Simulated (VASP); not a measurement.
# InP in VASP: relaxation of the atoms with PBEsol

Aim: the relaxation of the atoms of InP with PBEsol.

All numbers are computed with VASP 6.6.1; they aren't measurements. Logs are shortened: lines on timing, memory, paths and dates and some standing lists are left out, and cuts for length are marked.

### 1 The cell of the first run

The cell holds a slab with vacuum, 8 atoms: a = 4.157 Å, b = 4.157 Å, c = 26.030 Å, α = 90.00°, β = 90.00°, γ = 120.00°.

### 2 Relaxation of the atoms, PBEsol

File INCAR:

```
SYSTEM = InP
ALGO = Fast
DIPOL = 0.5 0.5 0.500
EDIFF = 1E-7
EDIFFG = -0.02
ENCUT = 520
GGA = PS
IBRION = 2
IDIPOL = 3
ISIF = 2
ISMEAR = 0
KPAR = 4
LASPH = .TRUE.
LCHARG = .FALSE.
LDIPOL = .TRUE.
LREAL = .FALSE.
LWAVE = .FALSE.
NELM = 100
NSW = 80
PREC = Accurate
SIGMA = 0.05
```

File KPOINTS:

```
k-points
0
G
  9 9 1
  0 0 0
```

File POSCAR:

```
InP
1.0
    4.1565024001      0.0000000000      0.0000000000
   -2.0782512000      3.5996366693      0.0000000000
    0.0000000000      0.0000000000     26.0297524944
P In
4 4
Direct
    0.0000000000      0.0000000000      0.2881318215
    0.3333333333      0.6666666667      0.4185122390
    0.6666666667      0.3333333333      0.5488926566
    0.0000000000      0.0000000000      0.6792730741
    0.3333333333      0.6666666667      0.3207269259
    0.6666666667      0.3333333333      0.4511073434
    0.0000000000      0.0000000000      0.5814877610
    0.3333333333      0.6666666667      0.7118681785
```

Potentials or basis: VASP PAW PBE potentials, release 64 (P, In_d).

Command:

```console
$ cat potpaw_PBE.64/P/POTCAR potpaw_PBE.64/In_d/POTCAR > POTCAR
$ mpirun -np 4 vasp_std > vasp.out
```

OUTCAR:

```text
SYSTEM = InP
   EDIFF = 1E-7
   EDIFFG = -0.02
   ENCUT = 520
   GGA = PS
   IBRION = 2
   ISIF = 2
   ISMEAR = 0
   LASPH = .TRUE.
   LREAL = .FALSE.
   NELM = 100
   NSW = 80
   PREC = Accurate

 ion  position               nearest neighbor table
   1  0.000  0.000  0.288-   5 2.55   5 2.55   5 2.55
   2  0.333  0.667  0.419-   5 2.55   6 2.55   6 2.55   6 2.55
   3  0.667  0.333  0.549-   7 2.55   7 2.55   7 2.55   6 2.55
   4  0.000  0.000  0.679-   7 2.55   8 2.55   8 2.55   8 2.55
   5  0.333  0.667  0.321-   2 2.55   1 2.55   1 2.55   1 2.55
   6  0.667  0.333  0.451-   2 2.55   2 2.55   2 2.55   3 2.55
   7  0.000  0.000  0.581-   4 2.55   3 2.55   3 2.55   3 2.55
   8  0.333  0.667  0.712-   4 2.55   4 2.55   4 2.55

  LATTYP: Found a hexagonal cell.
 ALAT       =     4.1565024001
 C/A-ratio  =     6.2624172895

  Lattice vectors:

 A1 = (   4.1565024001,   0.0000000000,   0.0000000000)
 A2 = (  -2.0782512000,   3.5996366693,   0.0000000000)
 A3 = (   0.0000000000,   0.0000000000,  26.0297524944)

Analysis of symmetry for initial positions (statically):
=====================================================================
 Subroutine PRICEL returns:
 Original cell was already a primitive cell.

 Routine SETGRP: Setting up the symmetry group for a
 hexagonal supercell.

 Subroutine GETGRP returns: Found  6 space group operations
 (whereof  6 operations were pure point group operations)
 out of a pool of 24 trial point group operations.

The static configuration has the point symmetry C_3v.

Analysis of symmetry for dynamics (positions and initial velocities):
=====================================================================
 Subroutine PRICEL returns:
 Original cell was already a primitive cell.

 Routine SETGRP: Setting up the symmetry group for a
 hexagonal supercell.

 Subroutine GETGRP returns: Found  6 space group operations
 (whereof  6 operations were pure point group operations)
 out of a pool of 24 trial point group operations.

The dynamic configuration has the point symmetry C_3v.

 Subroutine INISYM returns: Found  6 space group operations
 (whereof  6 operations are pure point group operations),
 and found     1 'primitive' translations

----------------------------------------------------------------------------------------

                                     Primitive cell

  volume of cell :     389.4545

  direct lattice vectors                    reciprocal lattice vectors
     4.156502400  0.000000000  0.000000000     0.240586893  0.138902908  0.000000000
    -2.078251200  3.599636669  0.000000000     0.000000000  0.277805815  0.000000000
     0.000000000  0.000000000 26.029752494     0.000000000  0.000000000  0.038417576

  length of vectors
     4.156502400  4.156502400 26.029752494     0.277805815  0.277805815  0.038417576

  position of ions in fractional coordinates (direct lattice)
     0.000000000  0.000000000  0.288131822
     0.333333333  0.666666667  0.418512239
     0.666666667  0.333333333  0.548892657
     0.000000000  0.000000000  0.679273074
     0.333333333  0.666666667  0.320726926
     0.666666667  0.333333333  0.451107343
     0.000000000  0.000000000  0.581487761
     0.333333333  0.666666667  0.711868178

  ion indices of the primitive-cell ions
   primitive index   ion index
                 1           1
                 2           2
                 3           3
                 4           4
                 5           5
                 6           6
                 7           7
                 8           8

----------------------------------------------------------------------------------------

 KPOINTS: k-points

Automatic generation of k-mesh.
 Grid dimensions read from file:
 generate k-points for:    9    9    1

 Generating k-lattice:

  Cartesian coordinates                     Fractional coordinates (reciprocal lattice)
     0.026731877  0.015433656  0.000000000     0.111111111 -0.000000000  0.000000000
     0.000000000  0.030867313  0.000000000     0.000000000  0.111111111  0.000000000
     0.000000000  0.000000000  0.038417576     0.000000000  0.000000000  1.000000000

  Length of vectors
     0.030867313  0.030867313  0.038417576

  Shift w.r.t. Gamma in fractional coordinates (k-lattice)
     0.000000000  0.000000000  0.000000000

 Subroutine IBZKPT returns following result:
 ===========================================

 Found     12 irreducible k-points:

 Following reciprocal coordinates:
            Coordinates               Weight
  0.000000  0.000000  0.000000      1.000000
  0.111111  0.000000  0.000000      6.000000
  0.222222 -0.000000  0.000000      6.000000
  0.333333 -0.000000  0.000000      6.000000
  0.444444 -0.000000  0.000000      6.000000
  0.111111  0.111111  0.000000      6.000000
  0.222222  0.111111  0.000000     12.000000
  0.333333  0.111111  0.000000     12.000000
  0.444444  0.111111  0.000000      6.000000
  0.222222  0.222222  0.000000      6.000000
  0.333333  0.222222  0.000000     12.000000
  0.333333  0.333333  0.000000      2.000000
   k-points           NKPTS =     12   k-points in BZ     NKDIM =     12   number of bands    NBANDS=     43
   number of dos      NEDOS =    301   number of ions     NIONS =      8
   total plane-waves  NPLWV = 200704
   dimension x,y,z NGX =    32 NGY =   32 NGZ =  196
   dimension x,y,z NGXF=    64 NGYF=   64 NGZF=  392
   ions per type =               4   4
   NGX,Y,Z   is equivalent  to a cutoff of  12.80, 12.80, 12.52 a.u.
   NGXF,Y,Z  is equivalent  to a cutoff of  25.60, 25.60, 25.04 a.u.
 SYSTEM =  InP
   PREC   = accura    normal or accurate (medium, high low for compatibility)
   ISTART =      0    job   : 0-new  1-cont  2-samecut
   ICHARG =      2    charge: 1-file 2-atom 10-const
   ISPIN  =      1    spin polarized calculation?
   LNONCOLLINEAR =      F non collinear calculations
   LSORBIT =      F    spin-orbit coupling
   LASPH  =      T    aspherical Exc in radial PAW
   ENCUT  =  520.0 eV  38.22 Ry    6.18 a.u.   7.73  7.73 48.40*2*pi/ulx,y,z
   NELM   =    100;   NELMIN=  2; NELMDL= -5     # of ELM steps
   EDIFF  = 0.1E-06   stopping-criterion for ELM
   LREAL  =      F    real-space projection
   EDIFFG = -.2E-01   stopping-criterion for IOM
   NSW    =     80    number of steps for IOM
   IBRION =      2    ionic relax: 0-MD 1-quasi-New 2-CG
   NFREE  =      1    steps in history (QN), initial steepest desc. (CG)
   ISIF   =      2    stress and relaxation
   ISYM   =      2    0-nonsym 1-usesym 2-fastsym
   POTIM  = 0.5000    time-step for ionic-motion
   TEBEG  =    0.0;   TEEND  =   0.0 temperature during run
   PSTRESS=    0.0 pullay stress
   NELECT =      72.0000    total number of electrons
   NUPDOWN=      -1.0000    fix difference up-down
   EMIN   =  10.00;   EMAX   =-10.00  energy-range for DOS
   EFERMI =   0.00;   METHOD = LEGACY
   ISMEAR =     0;   SIGMA  =   0.05  broadening in eV -4-tet -1-fermi 0-gaus
   EFERMI_NEDOS =   21; number of points for ismear=-14 and -15
   IALGO  =     68    algorithm
   IMIX   =      4    mixing-type and parameters
     AMIX     =   0.40;   BMIX     =  1.00
     AMIX_MAG =   1.60;   BMIX_MAG =  1.00
  volume/ion in A,a.u.               =      48.68       328.52
  Fermi-wavevector in a.u.,A,eV,Ry     =   0.932610  1.762377 11.833823  0.869761
  Thomas-Fermi vector in A             =   2.059226
   LORBIT       =      0    0 simple, 1 ext, 2 COOP (PROOUT), +10 PAW based schemes
   GGA     = PS    functional components
   LHFCALC =     F    Hartree Fock is set to
   AEXX    =    0.0000 exact exchange contribution
   IVDW    =     0    specifies the selected vdW correction
   LEPSILON=     F    determine dielectric tensor
   LRPA    =     F    only Hartree local field effects (RPA)
 conjugate gradient relaxation of ions
 non-spin polarized calculation
 RMM-DIIS sequential band-by-band and
 Gauss-broadening in eV      SIGMA  =   0.05
  energy-cutoff  :      520.00
  volume of cell :      389.45
 maximum number of plane-waves:     10531
 NGX is ok and might be reduce to    32

 dipolmoment           0.000000      0.000000      0.079420 electrons x Angstroem

--------------------------------------- Ionic step        1  -------------------------------------------

 number of electron      72.0000010 magnetization

 Free energy of the ion-electron system (eV)
  ---------------------------------------------------
  ext. energy  EPLUGINS =         0.00000000
  ---------------------------------------------------
  free energy    TOTEN  =       -34.26884824 eV

  energy without entropy =      -34.26004492  energy(sigma->0) =      -34.26444658

------------------------ aborting loop because EDIFF is reached ----------------------------------------

  FORCE on cell =-STRESS in cart. coord.  units (eV):
  Direction    XX          YY          ZZ          XY          YZ          ZX
  --------------------------------------------------------------------------------------
  -------------------------------------------------------------------------------------
  Total       -0.9618968     -0.9618968      1.9787859     -0.0000000      0.0000000     -0.0000000
  in kB       -3.9571483     -3.9571483      8.1405292     -0.0000000      0.0000000     -0.0000000
  external PRESSURE =       0.0754109 kB  Pullay stress =       0.0000000 kB
[... 107 lines left out ...]
  FREE ENERGIE OF THE ION-ELECTRON SYSTEM (eV)
  ---------------------------------------------------
  free  energy   TOTEN  =       -34.3193889586 eV

  energy  without entropy=      -34.3102858001  energy(sigma->0) =      -34.31483738

[... ionic steps 4 to 9 ...]

--------------------------------------- Ionic step       10  -------------------------------------------

 number of electron      71.9999996 magnetization

------------------------ aborting loop because EDIFF is reached ----------------------------------------
[... 79 lines left out ...]
--------------------------------------- Ionic step       12  -------------------------------------------

 number of electron      71.9999999 magnetization

 dipolmoment           0.000000      0.000000     -0.216293 electrons x Angstroem

 Free energy of the ion-electron system (eV)
  ---------------------------------------------------
  ext. energy  EPLUGINS =         0.00000000
  ---------------------------------------------------
  free energy    TOTEN  =       -34.32165155 eV

  energy without entropy =      -34.31262429  energy(sigma->0) =      -34.31713792

 E-fermi :   0.5171     XC(G=0):  -5.4527

 val. band max:        0.5143818391   @ k =   0.4444  -0.0000   0.0000
 cond. band min:       0.5214030153   @ k =   0.4444   0.1111   0.0000
 fundamental gap:      0.0070211762
 Fermi energy:         0.5170772384

 k-point     1 :       0.0000    0.0000    0.0000
  band No.  band energies     occupation
      1     -14.7195      2.00000
      2     -14.6545      2.00000
      3     -14.6545      2.00000
      4     -14.5404      2.00000
      5     -14.5404      2.00000
      6     -14.4194      2.00000
[... 541 lines left out ...]
     42       4.6204      0.00000
     43       4.7614      0.00000

------------------------ aborting loop because EDIFF is reached ----------------------------------------

 vacuum level on the upper side and lower side of the slab       (xc-potential included)        -1.439         1.158

  FORCE on cell =-STRESS in cart. coord.  units (eV):
  Direction    XX          YY          ZZ          XY          YZ          ZX
  --------------------------------------------------------------------------------------
  -------------------------------------------------------------------------------------
  Total       -0.0661513     -0.0661513      0.0739140     -0.0000000      0.0000000      0.0000000
  in kB       -0.2721400     -0.2721400      0.3040750     -0.0000000      0.0000000      0.0000000
  external PRESSURE =      -0.0800683 kB  Pullay stress =       0.0000000 kB
[... 23 lines left out ...]
  FREE ENERGIE OF THE ION-ELECTRON SYSTEM (eV)
  ---------------------------------------------------
  free  energy   TOTEN  =       -34.3216515545 eV

  energy  without entropy=      -34.3126242895  energy(sigma->0) =      -34.31713792

 reached required accuracy - stopping structural energy minimisation

 vacuum level on the upper side and lower side of the slab         3.797         6.446
```

It took 22 min on 4 MPI ranks of Oxide Virtual Turin-like, shared host; peak memory 0.6 GiB.

What came out:

```
Free energy                  : -34.3217 eV
Energy gained by relaxing    : 6.6 meV/atom
Ionic steps                  : 12
Largest force after relaxing : 0.013 eV/Å
Band gap on the k mesh       : zero (bands 36 and 37 overlap by 0.24 eV)
```

Forces on the atoms (eV/Å):
```
P    0.000  0.000 -0.012
P    0.000  0.000  0.005
P    0.000  0.000 -0.013
P    0.000  0.000  0.012
In   0.000  0.000  0.009
In   0.000  0.000 -0.011
In   0.000  0.000 -0.001
In   0.000  0.000  0.011
```

Step by step:
```tsv
step	energy change (eV)	largest force (eV/Å)	pressure (GPa)
1	0.0000	0.5178	0.01
2	-0.0409	0.2509	0.02
3	-0.0505	0.0993	0.06
4	-0.0505	0.0927	0.06
5	-0.0514	0.0504	0.06
6	-0.0517	0.0393	0.07
7	-0.0517	0.0390	0.07
8	-0.0520	0.0235	0.06
9	-0.0522	0.0284	0.06
10	-0.0522	0.0301	0.05
11	-0.0525	0.0249	0.04
12	-0.0528	0.0126	-0.01
```

Final structure:
```xyz
8
Lattice="4.1565 0.0000 0.0000 -2.0783 3.5996 0.0000 0.0000 0.0000 26.0298" Properties=species:S:1:pos:R:3 pbc="T T T"
P     0.0000    0.0000    7.4868
P     0.0000    2.3998   10.9242
P     2.0783    1.1999   14.3253
P     0.0000    0.0000   17.7487
In    0.0000    2.3998    8.2840
In    2.0783    1.1999   11.7094
In    0.0000    0.0000   15.1183
In    0.0000    2.3998   18.5223
```

Levels at points of the mesh, in eV from the Fermi level:
| k point | band 32 | band 33 | band 34 | band 35 | band 36 | band 37 | band 38 | band 39 | band 40 | band 41 |
| --- | --- | --- | --- | --- | --- | --- | --- | --- | --- | --- |
| (0.00, 0.00, 0.00) | -0.93 | -0.62 | -0.62 | 0.19 | 0.23 | 0.23 | 0.62 | 1.24 | 1.46 | 1.96 |

Caveat: the PAW data sets were made with another functional, which shifts forces and pressure a little; spin-orbit coupling is left out, which moves the levels of the heavy elements.
